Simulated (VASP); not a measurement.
# Si (Im-3m) in VASP: notebook, part 3 of 3

VASP 6.6.1. Earlier steps stand in the parts before.

### 7 Electric field gradients, PBE (volume scaled by 1.06)

Input file INCAR:

```
SYSTEM = Si
PREC = Accurate ; ENCUT = 520
EDIFF = 1E-8 ; ISMEAR = -1
SIGMA = 0.05 ; LREAL = .False.
LASPH = .True. ; NELM = 60
ALGO = Normal ; ISIF = 2
LWAVE = .False. ; LCHARG = .False.
GGA = PE ; LEFG = .True.
NBANDS = 8
```

Input file KPOINTS:

```
Automatic mesh
0
Gamma
  18 18 18
  0 0 0
```

Input file POSCAR:

```
Si
1.0
   -1.5717280311      1.5717280311      1.5717280311
    1.5717280311     -1.5717280311      1.5717280311
    1.5717280311      1.5717280311     -1.5717280311
Si
1
Direct
    0.0000000000      0.0000000000      0.0000000000
```

Potentials or basis: VASP PAW PBE potentials, release 64 (Si).

Run with:

```sh
$ cat potpaw_PBE.64/Si/POTCAR > POTCAR
$ mpirun -np 1 vasp_std > vasp.out
```

OUTCAR:

```text
SYSTEM = Si
   PREC = Accurate
   ENCUT = 520
   EDIFF = 1E-8
   ISMEAR = -1
   LREAL = .False.
   LASPH = .True.
   NELM = 60
   ISIF = 2
   GGA = PE

 ion  position               nearest neighbor table
   1  0.000  0.000  0.000-

  LATTYP: Found a body centered cubic cell.
 ALAT       =     3.1434560622

  Lattice vectors:

 A1 = (  -1.5717280311,   1.5717280311,   1.5717280311)
 A2 = (   1.5717280311,  -1.5717280311,   1.5717280311)
 A3 = (   1.5717280311,   1.5717280311,  -1.5717280311)

Analysis of symmetry for initial positions (statically):
=====================================================================
 Subroutine PRICEL returns:
 Original cell was already a primitive cell.

 Routine SETGRP: Setting up the symmetry group for a
 body centered cubic supercell.

 Subroutine GETGRP returns: Found 48 space group operations
 (whereof 48 operations were pure point group operations)
 out of a pool of 48 trial point group operations.

The static configuration has the point symmetry O_h .

Analysis of symmetry for dynamics (positions and initial velocities):
=====================================================================
 Subroutine PRICEL returns:
 Original cell was already a primitive cell.

 Routine SETGRP: Setting up the symmetry group for a
 body centered cubic supercell.

 Subroutine GETGRP returns: Found 48 space group operations
 (whereof 48 operations were pure point group operations)
 out of a pool of 48 trial point group operations.

The dynamic configuration has the point symmetry O_h .

 Subroutine INISYM returns: Found 48 space group operations
 (whereof 48 operations are pure point group operations),
 and found     1 'primitive' translations

----------------------------------------------------------------------------------------

                                     Primitive cell

  volume of cell :      15.5307

  direct lattice vectors                    reciprocal lattice vectors
    -1.571728031  1.571728031  1.571728031     0.000000000  0.318121195  0.318121195
     1.571728031 -1.571728031  1.571728031     0.318121195  0.000000000  0.318121195
     1.571728031  1.571728031 -1.571728031     0.318121195  0.318121195  0.000000000

  length of vectors
     2.722312806  2.722312806  2.722312806     0.449891309  0.449891309  0.449891309

  position of ions in fractional coordinates (direct lattice)
     0.000000000  0.000000000  0.000000000

  ion indices of the primitive-cell ions
   primitive index   ion index
                 1           1

----------------------------------------------------------------------------------------

 KPOINTS: Automatic mesh

Automatic generation of k-mesh.
 Grid dimensions read from file:
 generate k-points for:   18   18   18

 Generating k-lattice:

  Cartesian coordinates                     Fractional coordinates (reciprocal lattice)
     0.000000000  0.017673400  0.017673400     0.055555556  0.000000000  0.000000000
[... 67 lines left out ...]
   POTIM  = 0.5000    time-step for ionic-motion
   TEBEG  =    0.0;   TEEND  =   0.0 temperature during run
   PSTRESS=    0.0 pullay stress
   NELECT =       4.0000    total number of electrons
   NUPDOWN=      -1.0000    fix difference up-down
   EMIN   =  10.00;   EMAX   =-10.00  energy-range for DOS
   EFERMI =   0.00;   METHOD = LEGACY
   ISMEAR =    -1;   SIGMA  =   0.05  broadening in eV -4-tet -1-fermi 0-gaus
   EFERMI_NEDOS =   21; number of points for ismear=-14 and -15
   IALGO  =     38    algorithm
   IMIX   =      4    mixing-type and parameters
     AMIX     =   0.40;   BMIX     =  1.00
     AMIX_MAG =   1.60;   BMIX_MAG =  1.00
  volume/ion in A,a.u.               =      15.53       104.81
  Fermi-wavevector in a.u.,A,eV,Ry     =   1.041592  1.968323 14.761136  1.084913
  Thomas-Fermi vector in A             =   2.176219
   LORBIT       =      0    0 simple, 1 ext, 2 COOP (PROOUT), +10 PAW based schemes
   GGA     = PE    functional components
   LHFCALC =     F    Hartree Fock is set to
   AEXX    =    0.0000 exact exchange contribution
   IVDW    =     0    specifies the selected vdW correction
   LEPSILON=     F    determine dielectric tensor
   LRPA    =     F    only Hartree local field effects (RPA)
 non-spin polarized calculation
  energy-cutoff  :      520.00
  volume of cell :       15.53
 maximum number of plane-waves:       432
   NGX = 11   NGY = 11   NGZ = 11

 number of electron       4.0000001 magnetization

 Free energy of the ion-electron system (eV)
  ---------------------------------------------------
  ext. energy  EPLUGINS =         0.00000000
  ---------------------------------------------------
  free energy    TOTEN  =        -4.88713173 eV

  energy without entropy =       -4.88305346  energy(sigma->0) =       -4.88509260

 E-fermi :   9.1190     XC(G=0): -10.9117

 val. band max:        9.0933445273   @ k =   0.1667   0.1667   0.1667
 cond. band min:       9.1530479573   @ k =  -0.3889   0.4444   0.2778
 fundamental gap:      0.0597034300
 Fermi energy:         9.1189596561

 k-point     1 :       0.0000    0.0000    0.0000
  band No.  band energies     occupation
      1      -4.5447      2.00000
      2      19.7741      0.00000
      3      19.7741      0.00000
      4      19.7741      0.00000
      5      21.4149      0.00000
      6      21.4149      0.00000
      7      21.4149      0.00000
      8      24.9756      0.00000
[... 243 lines left out ...]
 k-point    24 :       0.3889    0.1111    0.0000
  band No.  band energies     occupation
      1       1.4228      2.00000
      2       4.6302      2.00000
      3      12.0701      0.00000
      4      15.0537      0.00000
      5      18.9024      0.00000
      6      21.2814      0.00000
      7      26.5574      0.00000
      8      28.6590      0.00000

 [... further k-points ...]

------------------------ aborting loop because EDIFF is reached ----------------------------------------

  FORCE on cell =-STRESS in cart. coord.  units (eV):
  Direction    XX          YY          ZZ          XY          YZ          ZX
  --------------------------------------------------------------------------------------
  -------------------------------------------------------------------------------------
  Total       -0.4652171     -0.4652171     -0.4652171      0.0000000      0.0000000      0.0000000
  in kB      -47.9925808    -47.9925808    -47.9925808      0.0000000      0.0000000      0.0000000
  external PRESSURE =     -47.9925808 kB  Pullay stress =       0.0000000 kB

 VOLUME and BASIS-vectors are now :
 -----------------------------------------------------------------------------
  energy-cutoff  :      520.00
  volume of cell :       15.53
      direct lattice vectors                 reciprocal lattice vectors
    -1.571728031  1.571728031  1.571728031     0.000000000  0.318121195  0.318121195
     1.571728031 -1.571728031  1.571728031     0.318121195  0.000000000  0.318121195
     1.571728031  1.571728031 -1.571728031     0.318121195  0.318121195  0.000000000

 POSITION                                       TOTAL-FORCE (eV/Angst)
 -----------------------------------------------------------------------------------
      0.00000      0.00000      0.00000         0.000000      0.000000     -0.000000
 -----------------------------------------------------------------------------------
    total drift:                                0.000000      0.000000     -0.000000

  FREE ENERGIE OF THE ION-ELECTRON SYSTEM (eV)
  ---------------------------------------------------
  free  energy   TOTEN  =        -4.8871317280 eV

  energy  without entropy=       -4.8830534621  energy(sigma->0) =       -4.88509260

 Electric field gradients (V/A^2)
---------------------------------------------------------------------
 ion       V_xx      V_yy      V_zz      V_xy      V_xz      V_yz
---------------------------------------------------------------------
   1      -0.000    -0.000    -0.000     0.000     0.000     0.000
---------------------------------------------------------------------

 Electric field gradients after diagonalization (V/A^2)
 (convention: |V_zz| > |V_xx| > |V_yy|)
----------------------------------------------------------------------
 ion       V_xx      V_yy      V_zz     asymmetry (V_yy - V_xx)/ V_zz
----------------------------------------------------------------------
   1      -0.000    -0.000     0.000       0.000
----------------------------------------------------------------------

           NMR quadrupolar parameters

 Cq : quadrupolar parameter    Cq=e*Q*V_zz/h
 eta: asymmetry parameters     (V_yy - V_xx)/ V_zz
 Q  : nuclear electric quadrupole moment in mb (millibarn)
----------------------------------------------------------------------
 ion       Cq(MHz)       eta       Q (mb)
----------------------------------------------------------------------
   1       0.000       0.000       1.000
----------------------------------------------------------------------
```

stdout:

```text
POSCAR found type information on POSCAR Si
 POSCAR found :  1 types and       1 ions
 scaLAPACK will be used
 LDA part: xc-table for (Slater+PW92), standard interpolation
 POSCAR, INCAR and KPOINTS ok, starting setup
 FFT: planning ... GRIDC
 FFT: planning ... GRID_SOFT
 FFT: planning ... GRID
 WAVECAR not read
 entering main loop
ion   1
```

Run time: 26 s. Hardware: 1 thread of Intel Xeon 6975P-C, shared host; peak memory 0.13 GiB.

What came out:

```yaml
Free_energy: -4.8871 eV
Pressure: -4.8 GPa
Band_gap_on_the_k_mesh: zero (band 2 reaches 19.77 eV, above the bottom of band 3 at 5.32 eV)
```

Caveat: without QUAD_EFG the Cq values of the log hold for a quadrupole moment of 1 mb, not for the nuclei.

### 8 The runs side by side

| cell | gap on the mesh (eV) | pressure (GPa) |
| --- | --- | --- |
| a = 2.616 Å, angles 109.5°, 1 atom | none | 6.4 |
| a = 2.643 Å, angles 109.5°, 1 atom | none | 3.0 |
| a = 2.670 Å, angles 109.5°, 1 atom | none | 0.0 |
| a = 2.696 Å, angles 109.5°, 1 atom | none | -2.6 |
| a = 2.722 Å, angles 109.5°, 1 atom | none | -4.8 |

Alike in all rows: task electric field gradients; level PBE; potentials or basis VASP PAW PBE potentials, release 64 (Si); no spin polarisation; k mesh 18 × 18 × 18; cutoff (eV) 520; smearing fermi-dirac 0.05 eV.

Absolute energies hang on the potentials; compare differences alone.
